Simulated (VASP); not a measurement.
# Ba3AlN3 (P6_3/m) in VASP: electric field gradients with PBE

Aim: the electric field gradients of Ba3AlN3 with PBE.

All numbers are computed with VASP 6.6.1; they aren't measurements. Logs are shortened: lines on timing, memory, paths and dates and some standing lists are left out, and cuts for length are marked.

## 1. The cell of the first run

It takes space group P6_3/m (No. 176, hexagonal). The conventional cell has a = 8.385 Å, b = 8.385 Å, c = 5.610 Å, α = 90.00°, β = 90.00°, γ = 120.00°. Ba (site symmetry m) has 5 N at 2.71 to 3.40 Å and 3 Al at 3.16 to 3.72 Å within 3.8 Å. Al (site symmetry -6) has 3 N at 1.86 Å within 2.5 Å. Within 2.5 Å of N (site symmetry m) lie 1 Al at 1.86 Å.

## 2. Electric field gradients, PBE

The input, INCAR:

```
PREC = Accurate ; ENCUT = 1000
EDIFF = 1E-8 ; ISMEAR = -1
SIGMA = 0.02 ; LREAL = False
LASPH = True ; NELM = 120
ALGO = Normal ; ISIF = 2
LWAVE = False ; LCHARG = False
GGA = PE ; LEFG = True
NBANDS = 61 ; GGA_COMPAT = False
```

The input, KPOINTS:

```
regular mesh
0
Gamma
  4 4 5
```

The input, POSCAR:

```
Ba3AlN3
1.0
    8.3846860344      0.0000000000      0.0000000000
   -4.1923430172      7.2613511086      0.0000000000
    0.0000000000      0.0000000000      5.6099810000
Ba Al N
6 2 6
Direct
    0.9423350100      0.6367070100      0.2500000000
    0.6943720000      0.0576649900      0.2500000000
    0.3632929900      0.3056280000      0.2500000000
    0.0576649900      0.3632929900      0.7500000000
    0.3056280000      0.9423350100      0.7500000000
    0.6367070100      0.6943720000      0.7500000000
    0.6666666667      0.3333333333      0.7500000000
    0.3333333333      0.6666666667      0.2500000000
    0.8754090100      0.5657350100      0.7500000000
    0.6903260000      0.1245909900      0.7500000000
    0.4342649900      0.3096740000      0.7500000000
    0.1245909900      0.4342649900      0.2500000000
    0.3096740000      0.8754090100      0.2500000000
    0.5657350100      0.6903260000      0.2500000000
```

Potentials or basis: VASP PAW PBE potentials, release 64 (Ba_sv, Al, N_h).

On the command line:

```
$ cat potpaw_PBE.64/Ba_sv/POTCAR potpaw_PBE.64/Al/POTCAR potpaw_PBE.64/N_h/POTCAR > POTCAR
$ mpirun -np 1 vasp_std > vasp.out
```

OUTCAR:

```text
PREC = Accurate
   ENCUT = 1000
   EDIFF = 1E-8
   ISMEAR = -1
   LREAL = False
   LASPH = True
   NELM = 120
   ISIF = 2
   GGA = PE

 ion  position               nearest neighbor table
   1  0.942  0.637  0.250-  13 2.71  12 2.79   9 2.86   9 2.86   8 3.16   7 3.72   7 3.72   6 3.99
                             6 3.99   5 3.99   5 3.99   4 4.03   4 4.03   3 4.22   2 4.22
   2  0.694  0.058  0.250-  14 2.71  13 2.79  10 2.86  10 2.86   8 3.16   7 3.72   7 3.72   4 3.99
                             4 3.99   6 3.99   6 3.99   5 4.03   5 4.03   3 4.22   1 4.22
   3  0.363  0.306  0.250-  12 2.71  14 2.79  11 2.86  11 2.86   8 3.16   7 3.72   7 3.72   4 3.99
                             4 3.99   5 3.99   5 3.99   6 4.03   6 4.03   2 4.22   1 4.22
   4  0.058  0.363  0.750-  10 2.71   9 2.79  12 2.86  12 2.86   7 3.16   8 3.72   8 3.72   3 3.99
                             3 3.99   2 3.99   2 3.99   1 4.03   1 4.03   6 4.22   5 4.22
   5  0.306  0.942  0.750-  11 2.71  10 2.79  13 2.86  13 2.86   7 3.16   8 3.72   8 3.72   1 3.99
                             1 3.99   3 3.99   3 3.99   2 4.03   2 4.03   6 4.22   4 4.22
   6  0.637  0.694  0.750-   9 2.71  11 2.79  14 2.86  14 2.86   7 3.16   8 3.72   8 3.72   1 3.99
                             1 3.99   2 3.99   2 3.99   3 4.03   3 4.03   5 4.22   4 4.22
   7  0.667  0.333  0.750-  10 1.86   9 1.86  11 1.86   4 3.16   5 3.16   6 3.16   2 3.72   2 3.72
                             1 3.72   1 3.72   3 3.72   3 3.72
   8  0.333  0.667  0.250-  13 1.86  12 1.86  14 1.86   1 3.16   2 3.16   3 3.16   5 3.72   5 3.72
                             4 3.72   4 3.72   6 3.72   6 3.72
   9  0.875  0.566  0.750-   7 1.86   6 2.71   4 2.79   1 2.86   1 2.86
  10  0.690  0.125  0.750-   7 1.86   4 2.71   5 2.79   2 2.86   2 2.86
  11  0.434  0.310  0.750-   7 1.86   5 2.71   6 2.79   3 2.86   3 2.86
  12  0.125  0.434  0.250-   8 1.86   3 2.71   1 2.79   4 2.86   4 2.86
  13  0.310  0.875  0.250-   8 1.86   1 2.71   2 2.79   5 2.86   5 2.86
  14  0.566  0.690  0.250-   8 1.86   2 2.71   3 2.79   6 2.86   6 2.86

  LATTYP: Found a hexagonal cell.
 ALAT       =     8.3846860344
 C/A-ratio  =     0.6690746650

  Lattice vectors:

 A1 = (   8.3846860344,   0.0000000000,   0.0000000000)
 A2 = (  -4.1923430172,   7.2613511086,   0.0000000000)
 A3 = (   0.0000000000,   0.0000000000,   5.6099810000)

Analysis of symmetry for initial positions (statically):
=====================================================================
 Subroutine PRICEL returns:
 Original cell was already a primitive cell.

 Routine SETGRP: Setting up the symmetry group for a
 hexagonal supercell.

 Subroutine GETGRP returns: Found 12 space group operations
 (whereof  6 operations were pure point group operations)
 out of a pool of 24 trial point group operations.

The static configuration has the point symmetry S_6 .
 The point group associated with its full space group is C_6h.

Analysis of symmetry for dynamics (positions and initial velocities):
=====================================================================
 Subroutine PRICEL returns:
 Original cell was already a primitive cell.

 Routine SETGRP: Setting up the symmetry group for a
 hexagonal supercell.

 Subroutine GETGRP returns: Found 12 space group operations
 (whereof  6 operations were pure point group operations)
 out of a pool of 24 trial point group operations.

The dynamic configuration has the point symmetry S_6 .
 The point group associated with its full space group is C_6h.

 Subroutine INISYM returns: Found 12 space group operations
 (whereof  6 operations are pure point group operations),
 and found     1 'primitive' translations

----------------------------------------------------------------------------------------

                                     Primitive cell

  volume of cell :     341.5589

  direct lattice vectors                    reciprocal lattice vectors
     8.384686034  0.000000000  0.000000000     0.119265050  0.068857709  0.000000000
    -4.192343017  7.261351109  0.000000000     0.000000000  0.137715418  0.000000000
     0.000000000  0.000000000  5.609981000     0.000000000  0.000000000  0.178253723

  length of vectors
     8.384686034  8.384686034  5.609981000     0.137715418  0.137715418  0.178253723

  position of ions in fractional coordinates (direct lattice)
     0.942335010  0.636707010  0.250000000
     0.694372000  0.057664990  0.250000000
     0.363292990  0.305628000  0.250000000
     0.057664990  0.363292990  0.750000000
     0.305628000  0.942335010  0.750000000
     0.636707010  0.694372000  0.750000000
     0.666666667  0.333333333  0.750000000
     0.333333333  0.666666667  0.250000000
     0.875409010  0.565735010  0.750000000
     0.690326000  0.124590990  0.750000000
     0.434264990  0.309674000  0.750000000
     0.124590990  0.434264990  0.250000000
     0.309674000  0.875409010  0.250000000
[... 92 lines left out ...]
   ISMEAR =    -1;   SIGMA  =   0.02  broadening in eV -4-tet -1-fermi 0-gaus
   EFERMI_NEDOS =   21; number of points for ismear=-14 and -15
   IALGO  =     38    algorithm
   IMIX   =      4    mixing-type and parameters
     AMIX     =   0.40;   BMIX     =  1.00
     AMIX_MAG =   1.60;   BMIX_MAG =  1.00
  volume/ion in A,a.u.               =      24.40       164.64
  Fermi-wavevector in a.u.,A,eV,Ry     =   1.072367  2.026479 15.646300  1.149971
  Thomas-Fermi vector in A             =   2.208135
   LORBIT       =      0    0 simple, 1 ext, 2 COOP (PROOUT), +10 PAW based schemes
   GGA     = PE    functional components
   LHFCALC =     F    Hartree Fock is set to
   AEXX    =    0.0000 exact exchange contribution
   IVDW    =     0    specifies the selected vdW correction
   LEPSILON=     F    determine dielectric tensor
   LRPA    =     F    only Hartree local field effects (RPA)
 non-spin polarized calculation
  energy-cutoff  :     1000.00
  volume of cell :      341.56
 maximum number of plane-waves:     24599
 NGX is ok and might be reduce to    90

 number of electron      96.0000000 magnetization

 Free energy of the ion-electron system (eV)
  ---------------------------------------------------
  ext. energy  EPLUGINS =         0.00000000
  ---------------------------------------------------
  free energy    TOTEN  =       -78.15150637 eV

  energy without entropy =      -78.15149534  energy(sigma->0) =      -78.15150085

 E-fermi :   2.7191     XC(G=0):  -8.8519

 val. band max:        2.5411807947   @ k =   0.2500   0.2500   0.0000
 cond. band min:       2.8531235492   @ k =   0.0000   0.0000   0.0000
 fundamental gap:      0.3119427546
 Fermi energy:         2.7191332488

 k-point     1 :       0.0000    0.0000    0.0000
  band No.  band energies     occupation
      1     -24.2721      2.00000
      2     -24.1578      2.00000
      3     -24.1578      2.00000
      4     -24.1514      2.00000
      5     -24.1514      2.00000
      6     -24.0961      2.00000
[... 745 lines left out ...]
     59       6.6714      0.00000
     60       6.8657      0.00000
 [bands above 60 left out]

------------------------ aborting loop because EDIFF is reached ----------------------------------------

  FORCE on cell =-STRESS in cart. coord.  units (eV):
  Direction    XX          YY          ZZ          XY          YZ          ZX
  --------------------------------------------------------------------------------------
  -------------------------------------------------------------------------------------
  Total        0.0623057      0.0623057      0.0339569      0.0000001     -0.0000000     -0.0000000
  in kB        0.2922625      0.2922625      0.1592841      0.0000002     -0.0000000     -0.0000000
  external PRESSURE =       0.2479363 kB  Pullay stress =       0.0000000 kB

 VOLUME and BASIS-vectors are now :
 -----------------------------------------------------------------------------
  energy-cutoff  :     1000.00
  volume of cell :      341.56
      direct lattice vectors                 reciprocal lattice vectors
     8.384686034  0.000000000  0.000000000     0.119265050  0.068857709  0.000000000
    -4.192343017  7.261351109  0.000000000     0.000000000  0.137715418  0.000000000
     0.000000000  0.000000000  5.609981000     0.000000000  0.000000000  0.178253723

 POSITION                                       TOTAL-FORCE (eV/Angst)
 -----------------------------------------------------------------------------------
      5.23189      4.62335      1.40250         0.002060     -0.000377      0.000000
      5.58034      0.41873      1.40250        -0.001357     -0.001596      0.000000
      1.76480      2.21927      1.40250        -0.000704      0.001973      0.000000
     -1.03955      2.63800      4.20749        -0.002060      0.000377      0.000000
     -1.38800      6.84263      4.20749         0.001357      0.001596      0.000000
      2.42754      5.04208      4.20749         0.000704     -0.001973      0.000000
      4.19234      2.42045      4.20749        -0.000000      0.000000      0.000000
     -0.00000      4.84090      1.40250        -0.000000      0.000000      0.000000
      4.96827      4.10800      4.20749         0.002372      0.001014      0.000000
      5.26584      0.90470      4.20749        -0.000308     -0.002561     -0.000000
      2.34292      2.24865      4.20749        -0.002064      0.001547      0.000000
     -0.77593      3.15335      1.40250        -0.002372     -0.001014      0.000000
     -1.07350      6.35665      1.40250         0.000308      0.002561     -0.000000
      1.84943      5.01270      1.40250         0.002064     -0.001547      0.000000
 -----------------------------------------------------------------------------------
    total drift:                                0.000000     -0.000000      0.000000

  FREE ENERGIE OF THE ION-ELECTRON SYSTEM (eV)
  ---------------------------------------------------
  free  energy   TOTEN  =       -78.1515063652 eV

  energy  without entropy=      -78.1514953392  energy(sigma->0) =      -78.15150085

 Electric field gradients (V/A^2)
---------------------------------------------------------------------
 ion       V_xx      V_yy      V_zz      V_xy      V_xz      V_yz
---------------------------------------------------------------------
   1     -48.600   176.304  -127.704   -20.023    -0.000    -0.000
   2     137.418    -9.715  -127.704   -87.375     0.000    -0.000
   3     102.737    24.966  -127.704   107.398    -0.000     0.000
   4     -48.600   176.304  -127.704   -20.023     0.000     0.000
   5     137.418    -9.715  -127.704   -87.375    -0.000     0.000
   6     102.737    24.966  -127.704   107.398     0.000    -0.000
   7     -32.692   -32.692    65.383     0.000    -0.000    -0.000
   8     -32.692   -32.692    65.383     0.000     0.000     0.000
   9     -13.425     7.869     5.555     9.142     0.000    -0.000
  10      -5.371    -0.184     5.555   -13.791    -0.000     0.000
  11      10.463   -16.018     5.555     4.650    -0.000    -0.000
  12     -13.425     7.869     5.555     9.142    -0.000     0.000
  13      -5.371    -0.184     5.555   -13.791     0.000    -0.000
  14      10.463   -16.018     5.555     4.650     0.000     0.000
---------------------------------------------------------------------

 Electric field gradients after diagonalization (V/A^2)
 (convention: |V_zz| > |V_xx| > |V_yy|)
----------------------------------------------------------------------
 ion       V_xx      V_yy      V_zz     asymmetry (V_yy - V_xx)/ V_zz
----------------------------------------------------------------------
   1    -127.704   -50.369   178.072       0.434
   2    -127.704   -50.369   178.072       0.434
   3    -127.704   -50.369   178.072       0.434
   4    -127.704   -50.369   178.072       0.434
   5    -127.704   -50.369   178.072       0.434
   6    -127.704   -50.369   178.072       0.434
   7     -32.692   -32.692    65.383       0.000
   8     -32.692   -32.692    65.383       0.000
   9      11.256     5.555   -16.811       0.339
  10      11.256     5.555   -16.811       0.339
  11      11.256     5.555   -16.811       0.339
  12      11.256     5.555   -16.811       0.339
  13      11.256     5.555   -16.811       0.339
  14      11.256     5.555   -16.811       0.339
----------------------------------------------------------------------

           NMR quadrupolar parameters

 Cq : quadrupolar parameter    Cq=e*Q*V_zz/h
 eta: asymmetry parameters     (V_yy - V_xx)/ V_zz
 Q  : nuclear electric quadrupole moment in mb (millibarn)
----------------------------------------------------------------------
 ion       Cq(MHz)       eta       Q (mb)
----------------------------------------------------------------------
   1       0.431       0.434       1.000
   2       0.431       0.434       1.000
   3       0.431       0.434       1.000
   4       0.431       0.434       1.000
   5       0.431       0.434       1.000
   6       0.431       0.434       1.000
   7       0.158       0.000       1.000
   8       0.158       0.000       1.000
   9      -0.041       0.339       1.000
  10      -0.041       0.339       1.000
  11      -0.041       0.339       1.000
  12      -0.041       0.339       1.000
  13      -0.041       0.339       1.000
  14      -0.041       0.339       1.000
----------------------------------------------------------------------
```

It took 21 min on 1 thread of Intel Xeon Platinum 8488C (Sapphire Rapids), shared host; peak memory 1.2 GiB.

What came out:

```yaml
Free_energy: -78.1515 eV
Pressure: 0.0 GPa
Band_gap_on_the_k_mesh: 0.31 eV (least direct gap 0.39 eV)
Largest_electric_field_gradient_by_atom: Ba +178.1; Al +65.4; N -16.8 V/Å²
```

Forces in eV/Å, atoms in the order of the input:
```
Ba   0.002  0.000  0.000
Ba  -0.001 -0.002  0.000
Ba  -0.001  0.002  0.000
Ba  -0.002  0.000  0.000
Ba   0.001  0.002  0.000
Ba   0.001 -0.002  0.000
Al   0.000  0.000  0.000
Al   0.000  0.000  0.000
N    0.002  0.001  0.000
N    0.000 -0.003  0.000
N   -0.002  0.002  0.000
N   -0.002 -0.001  0.000
N    0.000  0.003  0.000
N    0.002 -0.002  0.000
```

Electric field gradients, principal values (V/Å²):
```tsv
atom	least	middle	greatest (by size)
1 Ba	-50.369	-127.704	178.072
2 Ba	-50.369	-127.704	178.072
3 Ba	-50.369	-127.704	178.072
4 Ba	-50.369	-127.704	178.072
5 Ba	-50.369	-127.704	178.072
6 Ba	-50.369	-127.704	178.072
7 Al	-32.692	-32.692	65.383
8 Al	-32.692	-32.692	65.383
9 N	5.555	11.256	-16.811
10 N	5.555	11.256	-16.811
11 N	5.555	11.256	-16.811
12 N	5.555	11.256	-16.811
13 N	5.555	11.256	-16.811
14 N	5.555	11.256	-16.811
```

Caveat: semilocal functionals underestimate gaps, and a narrow one can read as zero; without QUAD_EFG the Cq values of the log hold for a quadrupole moment of 1 mb, not for the nuclei; spin-orbit coupling is left out, which moves the levels of the heavy elements. A k mesh can miss the band edges.
